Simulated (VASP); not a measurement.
# Al (P6_3/mmc) in VASP: a series of runs, part 2 of 2

VASP 6.6.1.

**3. Single point, r2SCAN (strain +0.000 along x and y, -0.025 along z)**

File POSCAR:

```
Al
1.0
    2.8080863913      0.0000000000      0.0000000000
   -1.4040431956      2.4318741509      0.0000000000
    0.0000000000      0.0000000000      4.5718536054
Al
2
Direct
    0.6666666667      0.3333333333      0.7500000000
    0.3333333333      0.6666666667      0.2500000000
```

File INCAR.step1:

```
SYSTEM = Al
PREC     = Accurate       ! precision mode
ENCUT    = 520            ! plane-wave cutoff, eV
ISMEAR   = 0              ! smearing method
SIGMA    = 0.15           ! smearing width, eV
LREAL    = .FALSE.        ! projectors in reciprocal space
LASPH    = .TRUE.         ! aspherical terms in the spheres
NELM     = 60             ! most SCF steps
NBANDS   = 10             ! bands
GGA      = PE             ! functional
ALGO     = Normal         ! electronic algorithm
EDIFF    = 1E-4           ! SCF threshold, eV
LWAVE    = .TRUE.         ! write WAVECAR
LCHARG   = .FALSE.        ! write CHGCAR
```

File INCAR.step2:

```
SYSTEM = Al
PREC     = Accurate       ! precision mode
ENCUT    = 520            ! plane-wave cutoff, eV
EDIFF    = 1E-6           ! SCF threshold, eV
ISMEAR   = 0              ! smearing method
SIGMA    = 0.15           ! smearing width, eV
LREAL    = .FALSE.        ! projectors in reciprocal space
LASPH    = .TRUE.         ! aspherical terms in the spheres
NELM     = 60             ! most SCF steps
ALGO     = Normal         ! electronic algorithm
ISIF     = 2              ! what is computed and relaxed
LWAVE    = .FALSE.        ! write WAVECAR
LCHARG   = .FALSE.        ! write CHGCAR
METAGGA  = R2SCAN         ! meta-GGA
LMIXTAU  = .TRUE.       
NBANDS   = 10             ! bands
ISTART   = 1
```

File KPOINTS:

```
Automatic mesh
0
G
  24 24 14
  0 0 0
```

Potentials or basis: VASP PAW PBE potentials, release 64 (Al).

Run with:

```console
$ cat potpaw_PBE.64/Al/POTCAR > POTCAR
$ cp INCAR.step1 INCAR
$ mpirun -np 1 vasp_std > vasp.out
$ cp INCAR.step2 INCAR
$ mpirun -np 1 vasp_std > vasp.out
```

OUTCAR:

```text
SYSTEM = Al
   PREC = Accurate
   ENCUT = 520
   EDIFF = 1E-6
   ISMEAR = 0
   LREAL = .FALSE.
   LASPH = .TRUE.
   NELM = 60
   ISIF = 2
   METAGGA = R2SCAN
   ISTART = 1

 ion  position               nearest neighbor table
   1  0.667  0.333  0.750-   2 2.80   2 2.80   2 2.80   2 2.80   2 2.80   2 2.80
   2  0.333  0.667  0.250-   1 2.80   1 2.80   1 2.80   1 2.80   1 2.80   1 2.80

  LATTYP: Found a hexagonal cell.
 ALAT       =     2.8080863913
 C/A-ratio  =     1.6281029029

  Lattice vectors:

 A1 = (   2.8080863913,   0.0000000000,   0.0000000000)
 A2 = (  -1.4040431956,   2.4318741509,   0.0000000000)
 A3 = (   0.0000000000,   0.0000000000,   4.5718536054)

Analysis of symmetry for initial positions (statically):
=====================================================================
 Subroutine PRICEL returns:
 Original cell was already a primitive cell.

 Routine SETGRP: Setting up the symmetry group for a
 hexagonal supercell.

 Subroutine GETGRP returns: Found 24 space group operations
 (whereof 12 operations were pure point group operations)
 out of a pool of 24 trial point group operations.

The static configuration has the point symmetry D_3d.
 The point group associated with its full space group is D_6h.

Analysis of symmetry for dynamics (positions and initial velocities):
=====================================================================
 Subroutine PRICEL returns:
 Original cell was already a primitive cell.

 Routine SETGRP: Setting up the symmetry group for a
 hexagonal supercell.

 Subroutine GETGRP returns: Found 24 space group operations
 (whereof 12 operations were pure point group operations)
 out of a pool of 24 trial point group operations.

The dynamic configuration has the point symmetry D_3d.
 The point group associated with its full space group is D_6h.

 Subroutine INISYM returns: Found 24 space group operations
[... 116 lines left out ...]
     AMIX     =   0.40;   BMIX     =  1.00
     AMIX_MAG =   1.60;   BMIX_MAG =  1.00
  volume/ion in A,a.u.               =      15.61       105.34
  Fermi-wavevector in a.u.,A,eV,Ry     =   0.944736  1.785293 12.143564  0.892527
  Thomas-Fermi vector in A             =   2.072570
   LORBIT       =      0    0 simple, 1 ext, 2 COOP (PROOUT), +10 PAW based schemes
   METAGGA = R2SCAN    functional components
   LHFCALC =     F    Hartree Fock is set to
   AEXX    =    0.0000 exact exchange contribution
   IVDW    =     0    specifies the selected vdW correction
   LEPSILON=     F    determine dielectric tensor
   LRPA    =     F    only Hartree local field effects (RPA)
 non-spin polarized calculation
 Gauss-broadening in eV      SIGMA  =   0.15
  energy-cutoff  :      520.00
  volume of cell :       31.22
 maximum number of plane-waves:       860
 NGX is ok and might be reduce to    24

 number of electron       6.0000000 magnetization

 Free energy of the ion-electron system (eV)
  ---------------------------------------------------
  ext. energy  EPLUGINS =         0.00000000
  ---------------------------------------------------
  free energy    TOTEN  =       -13.39811772 eV

  energy without entropy =      -13.38909397  energy(sigma->0) =      -13.39360585

 E-fermi :   8.6278     XC(G=0): -11.1206

 val. band max:        8.6127511167   @ k =   0.2917   0.1250   0.0714
 cond. band min:       8.6341179751   @ k =   0.0833   0.0417   0.2857
 fundamental gap:      0.0213668584
 Fermi energy:         8.6277670044

 k-point     1 :       0.0000    0.0000    0.0000
  band No.  band energies     occupation
      1      -3.6384      2.00000
      2       3.3937      2.00000
      3       4.0318      2.00000
      4      20.3654      0.00000
      5      20.3654      0.00000
      6      20.5305      0.00000
      7      20.5305      0.00000
      8      21.7171      0.00000
      9      24.1357      0.00000
     10      24.9196      0.00000
[... 287 lines left out ...]
 k-point    24 :       0.4583    0.0417    0.0000
  band No.  band energies     occupation
      1       2.3547      2.00000
      2       3.3977      2.00000
      3       9.0003      0.00044
      4       9.8267      0.00000
      5      10.2901      0.00000
      6      10.9487      0.00000
      7      14.2516      0.00000
      8      17.7176      0.00000
      9      20.2836      0.00000
     10      20.9126      0.00000

 [... further k-points ...]
[... 5 lines left out ...]
  --------------------------------------------------------------------------------------
  -------------------------------------------------------------------------------------
  Total        0.3097089      0.3097089      0.5739620      0.0000000      0.0000000      0.0000000
  in kB       15.8935305     15.8935305     29.4543768      0.0000000      0.0000000      0.0000000
  external PRESSURE =      20.4138126 kB  Pullay stress =       0.0000000 kB

 VOLUME and BASIS-vectors are now :
 -----------------------------------------------------------------------------
  energy-cutoff  :      520.00
  volume of cell :       31.22
      direct lattice vectors                 reciprocal lattice vectors
     2.808086391  0.000000000  0.000000000     0.356114400  0.205602745  0.000000000
    -1.404043196  2.431874151  0.000000000     0.000000000  0.411205489  0.000000000
     0.000000000  0.000000000  4.571853605     0.000000000  0.000000000  0.218729663

 POSITION                                       TOTAL-FORCE (eV/Angst)
 -----------------------------------------------------------------------------------
      1.40404      0.81062      3.42889        -0.000000      0.000000      0.000000
     -0.00000      1.62125      1.14296         0.000000     -0.000000      0.000000
 -----------------------------------------------------------------------------------
    total drift:                               -0.000000      0.000000     -0.000000

  FREE ENERGIE OF THE ION-ELECTRON SYSTEM (eV)
  ---------------------------------------------------
  free  energy   TOTEN  =       -13.3981177185 eV

  energy  without entropy=      -13.3890939730  energy(sigma->0) =      -13.39360585
```

OUTCAR.step1:

```text
SYSTEM = Al
   PREC = Accurate
   ENCUT = 520
   ISMEAR = 0
   LREAL = .FALSE.
   LASPH = .TRUE.
[... 537 lines left out ...]
      1.40404      0.81062      3.42889         0.000000     -0.000000      0.000000
     -0.00000      1.62125      1.14296        -0.000000      0.000000      0.000000
 -----------------------------------------------------------------------------------
    total drift:                               -0.000000      0.000000     -0.000000

  FREE ENERGIE OF THE ION-ELECTRON SYSTEM (eV)
  ---------------------------------------------------
  free  energy   TOTEN  =        -7.3976650077 eV

  energy  without entropy=       -7.3883956602  energy(sigma->0) =       -7.39303033
```

OSZICAR.step1:

```text
N       E                     dE             d eps       ncg     rms          rms(c)
DAV:   1     0.306113419586E+00    0.30611E+00   -0.23554E+03  9760   0.475E+02
DAV:   2    -0.728041565485E+01   -0.75865E+01   -0.73003E+01 12922   0.559E+01
DAV:   3    -0.744832409683E+01   -0.16791E+00   -0.16620E+00 12830   0.665E+00
DAV:   4    -0.744900599266E+01   -0.68190E-03   -0.68181E-03 11668   0.478E-01
DAV:   5    -0.744901148024E+01   -0.54876E-05   -0.54868E-05 11808   0.440E-02    0.195E+00
DAV:   6    -0.741899293641E+01    0.30019E-01   -0.29102E-03 10954   0.294E-01    0.113E+00
DAV:   7    -0.739775811025E+01    0.21235E-01   -0.84281E-03 10292   0.464E-01    0.183E-01
DAV:   8    -0.739766500767E+01    0.93103E-04   -0.88298E-05 12168   0.557E-02
   1 F= -.73976650E+01 E0= -.73930303E+01  d E =-.926935E-02
```

Run time: 8 min. Hardware: 1 thread of Oxide Virtual Turin-like, shared host; peak memory 0.22 GiB.

What came out:

```yaml
Free_energy: -13.3981 eV
Pressure: 2.0 GPa
Band_gap_on_the_k_mesh: zero (bands 3 and 4 overlap by 8.06 eV)
```

Levels at points of the mesh, in eV from the Fermi level:
```tsv
k point	band 1	band 2	band 3	band 4	band 5	band 6	band 7	band 8
(0.00, 0.00, 0.00)	-12.27	-5.23	-4.60	11.74	11.74	11.90	11.90	13.09
(0.50, 0.00, 0.00)	-5.80	-5.79	0.59	1.36	1.41	2.11	6.22	8.34
(0.00, 0.00, 0.50)	-10.40	-10.40	3.82	3.82	12.82	12.82	12.82	12.82
(0.50, 0.00, 0.50)	-4.45	-4.45	-3.44	-3.44	7.81	7.81	8.08	8.08
```

Caveat: the cell differs from its parent crystal (strain +0.000 along x and y, -0.025 along z); the PAW data sets were made with another functional, which shifts forces and pressure a little.

The gap in the log of VASP goes by the Fermi energy; the results here count the filled bands.